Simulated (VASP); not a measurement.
## Zn3Sn2O7: electric field gradients with r2SCAN

Zn3Sn2O7:

```xyz
24
Lattice="9.5307 -2.7148 0.0000 9.5307 2.7148 0.0000 0.0000 0.0000 5.3885" Properties=species:S:1:pos:R:3 pbc="T T T"
Zn    9.5307   -1.3229    4.1620
Zn    9.5307    1.3229    1.4677
Zn    5.6464   -1.5259    3.8173
Zn   13.4150    1.5259    1.1231
Zn   13.4150   -1.5259    3.8173
Zn    5.6464    1.5259    1.1231
Sn   11.5101    1.3404    4.0135
Sn    7.5513   -1.3404    1.3193
Sn   11.5101   -1.3404    1.3193
Sn    7.5513    1.3404    4.0135
O    15.1363   -0.7283    4.4977
O     3.9251    0.7283    1.8034
O    15.1363    0.7283    1.8034
O     3.9251   -0.7283    4.4977
O     6.9518    0.4568    2.2484
O    12.1096   -0.4568    4.9426
O     6.9518   -0.4568    4.9426
O    12.1096    0.4568    2.2484
O     8.0995   -2.2649    3.0933
O    10.9618    2.2649    0.3990
O     9.5307    0.6599    3.4981
O     9.5307   -0.6599    0.8038
O    10.9618   -2.2649    3.0933
O     8.0995    2.2649    0.3990
```

| Item | Value |
| --- | --- |
| Program | VASP 6.6.1 |
| Task | electric field gradients |
| Functional | r2SCAN |
| Potentials or basis | VASP PAW PBE potentials, release 64 (Zn, Sn_d, O) |
| Cutoff | 520 eV |
| k mesh | 4 × 4 × 4 |
| Occupations | fermi-dirac, width 0.02 eV |
| Spin | no spin polarisation |
| Dipole correction | no |
| Further INCAR settings | LREAL = Auto; ALGO = Normal; EDIFF = 1e-08; NBANDS = 124 |

| Quantity | Value |
| --- | --- |
| Pressure | -7.4 GPa |
| Largest force | 0.139 eV/Å |
| Band gap on the k mesh | 1.54 eV |
| Largest electric field gradient by atom | Zn -44.5, -29.2 (each value once); Sn -55.4; O -32.9, -89.5, -86.5, +45.6 (each value once) V/Å² |

Forces on the atoms (eV/Å):
```
Zn   0.000 -0.041 -0.132
Zn   0.000  0.041 -0.132
Zn  -0.055  0.010  0.081
Zn   0.055 -0.010  0.081
Zn   0.055  0.010  0.081
Zn  -0.055 -0.010  0.081
Sn   0.082  0.000 -0.001
Sn  -0.082  0.000 -0.001
Sn   0.082  0.000 -0.001
Sn  -0.082  0.000 -0.001
O    0.136  0.004 -0.029
O   -0.136 -0.004 -0.029
O    0.136 -0.004 -0.029
O   -0.136  0.004 -0.029
O    0.080 -0.046  0.036
O   -0.080  0.046  0.036
O    0.080  0.046  0.036
O   -0.080 -0.046  0.036
O   -0.004 -0.042 -0.043
O    0.004  0.042 -0.043
O    0.000  0.061  0.044
O    0.000 -0.061  0.044
O    0.004 -0.042 -0.043
O   -0.004  0.042 -0.043
```

Stress tensor (GPa, compression positive):
```
-7.20  0.00  0.00
 0.00 -7.63  0.00
 0.00  0.00 -7.27
```

Levels at points of the mesh, in eV from the valence-band top:
```
           k point  band 104  band 105  band 106  band 107  band 108  band 109
(0.00, 0.00, 0.00)     -0.23     -0.15      0.00      1.54      4.44      5.24
(0.50, 0.00, 0.00)     -0.27     -0.22     -0.15      4.38      4.42      5.12
(0.50, 0.50, 0.00)     -0.25     -0.17     -0.11      2.78      3.07      5.99
(0.00, 0.00, 0.50)     -0.21     -0.18     -0.18      4.20      4.20      5.59
(0.50, 0.00, 0.50)     -0.34     -0.19     -0.19      5.17      5.17      5.82
(0.50, 0.50, 0.50)     -0.30     -0.17     -0.17      4.51      4.51      4.98
```

Electric field gradients, principal values (V/Å²):
| atom | least | middle | greatest (by size) |
| --- | --- | --- | --- |
| 1 Zn | 1.253 | 43.221 | -44.474 |
| 2 Zn | 1.253 | 43.221 | -44.474 |
| 3 Zn | 2.812 | 26.404 | -29.216 |
| 4 Zn | 2.812 | 26.404 | -29.216 |
| 5 Zn | 2.812 | 26.404 | -29.216 |
| 6 Zn | 2.812 | 26.404 | -29.216 |
| 7 Sn | 0.487 | 54.907 | -55.394 |
| 8 Sn | 0.487 | 54.907 | -55.394 |
| 9 Sn | 0.487 | 54.907 | -55.394 |
| 10 Sn | 0.487 | 54.907 | -55.394 |
| 11 O | 2.415 | 30.509 | -32.924 |
| 12 O | 2.415 | 30.509 | -32.924 |
| 13 O | 2.415 | 30.509 | -32.924 |
| 14 O | 2.415 | 30.509 | -32.924 |
| 15 O | 19.951 | 69.534 | -89.485 |
| 16 O | 19.951 | 69.534 | -89.485 |
| 17 O | 19.951 | 69.534 | -89.485 |
| 18 O | 19.951 | 69.534 | -89.485 |
| 19 O | 9.508 | 77.020 | -86.528 |
| 20 O | 9.508 | 77.020 | -86.528 |
| 21 O | -5.993 | -39.599 | 45.592 |
| 22 O | -5.993 | -39.599 | 45.592 |
| 23 O | 9.508 | 77.020 | -86.528 |
| 24 O | 9.508 | 77.020 | -86.528 |

Run time: 16 min on 1 × NVIDIA H100 80GB with 1 thread of AMD EPYC 7R13 Processor (Zen 3) (shared host), peak memory 1.9 GiB.

Caveat: the cell stands under tension; without QUAD_EFG the Cq values of the log hold for a quadrupole moment of 1 mb, not for the nuclei; the PAW data sets were made with another functional, which shifts forces and pressure a little; spin-orbit coupling is left out, which moves the levels of the heavy elements. A k mesh can miss the band edges.
